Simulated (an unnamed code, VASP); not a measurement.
## Two plane-wave programs on Sn

```
Sn
1.0
     0.00000    3.23808    3.23808
     3.23808    0.00000    3.23808
     3.23808    3.23808    0.00000
Sn
2
Direct
  0.50000 0.50000 0.50000
  0.75000 0.75000 0.75000
```

Alike in both runs: task single point; functional LDA; k mesh 9 × 9 × 9; occupations gaussian, width 1 eV; no spin polarisation.

```csv
,VASP,unnamed code
version,VASP 6.6.1,unnamed code
potentials or method,"VASP PAW LDA potentials, release 64 (Sn_d), cutoff 520 eV","plane waves (420 eV) with PAW, scalar-relativistic"
valence electrons in the cell,28,28
```

```csv
,VASP,unnamed code,unnamed code less VASP
pressure (GPa),0.5,0.5,+0.01
```

LDA's correlation is that of Perdew and Zunger in VASP and of Perdew and Wang (1992) in the unnamed code.

Run times:

|  | VASP | unnamed code |
| --- | --- | --- |
| wall time | not given | 0.94 s |
| run on | 1 core | 2 threads |
| processor | Intel Xeon Platinum 8488C (Sapphire Rapids) | Intel Xeon 6975P-C (Granite Rapids) |
| launch command | `mpirun -np 1 vasp_std > vasp.out` | `dft run input.yaml --threads 2 --pin off --max-ram 5120MiB --backend cpu --events-out ev --progress --plain --runs-dir out` |

Each run was timed once on a host shared with other jobs, which can slow it. A run may also have computed things that aren't shown. The unnamed code was a development build. These times show the scale of the cost.
